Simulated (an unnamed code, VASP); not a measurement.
One calculation of MgO, two programs

The input POSCAR:

```
MgO
1.0
    3.4841042127      0.0000000000      0.0000000000
   -1.7420521064      3.0173227576      0.0000000000
    0.0000000000      0.0000000000      4.1229022818
Mg O
2 2
Direct
    0.6666666667      0.3333333333      0.7500000000
    0.3333333333      0.6666666667      0.2500000000
    0.6666666667      0.3333333333      0.2500000000
    0.3333333333      0.6666666667      0.7500000000
```

INCAR.step1

```
ALGO = Normal
EDIFF = 1E-5
ENCUT = 920
GGA = PE
GGA_COMPAT = False
ISMEAR = 0
LASPH = True
LCHARG = False
LREAL = False
LWAVE = True
NBANDS = 24
NELM = 120
PREC = Accurate
SIGMA = 0.05
```

Contents of INCAR.step2:

```
ALGO = Normal
EDIFF = 1E-6
ENCUT = 920
GGA_COMPAT = False
ISIF = 2
ISMEAR = 0
ISTART = 1
LASPH = True
LCHARG = True
LELF = True
LMIXTAU = True
LREAL = False
LVHAR = True
LWAVE = False
METAGGA = R2SCAN
NBANDS = 24
NELM = 120
PREC = Accurate
SIGMA = 0.05
```

File KPOINTS:

```
k-points
0
Gamma
  6 6 6
```

Input for the unnamed code:

```yaml
crystal:
  lattice:
    - [3.4841042127, 0.0, 0.0]
    - [-1.7420521064, 3.0173227576, 0.0]
    - [0.0, 0.0, 4.1229022818]
  atoms:
    - { symbol: Mg, position: [0.6666666667, 0.3333333333, 0.75] }
    - { symbol: Mg, position: [0.3333333333, 0.6666666667, 0.25] }
    - { symbol: O, position: [0.6666666667, 0.3333333333, 0.25] }
    - { symbol: O, position: [0.3333333333, 0.6666666667, 0.75] }
basis:
  ecutwfc: 500
kpoints:
  mp_grid: { grid: [6, 6, 6] }
hamiltonian:
  xc: r2scan
scf:
  occupations: { method: gaussian, width: 0.05 }
output:
  forces: true
  stress: true
  eigenvalues: true
```

Change from the starting cell: strain -0.0150 x Voigt [0, 0, 1, 0, 0, 0], atoms carried along.

Alike in both runs: task single point; functional r2SCAN; k mesh 6 × 6 × 6; occupations gaussian, width 0.05 eV; no spin polarisation.

```csv
,VASP,unnamed code
version,VASP 6.6.1,unnamed code
potentials or method,"VASP PAW PBE potentials, release 64 (Mg_sv, O)","scalar-relativistic, plane waves, PAW"
plane-wave cutoff (eV),920,500
valence electrons in the cell,32,32
```

```tsv
	VASP	unnamed code	unnamed code less VASP
gap on the k mesh at the Fermi level (eV)	4.19	4.19	-0.004
least direct gap on the mesh (eV)	4.19	4.19	-0.004
pressure (GPa)	2.9	2.3	-0.57
traceless stress, the component that is largest in VASP (GPa)	2.26	2.17	-0.089
```

VASP's potentials were made for PBE, not for r2SCAN.

How long it took:

- unnamed code: 3.6 s of wall time on 1 thread of an Arm Neoverse V2, started by `dft run input.yaml --threads 1 --pin off --max-ram 2560MiB --backend cpu --events-out ev --progress --plain --runs-dir out`.

Each time is that of a single run on a host shared with other jobs, which can slow it. A run may also have computed things that aren't shown. The unnamed code was a development build.
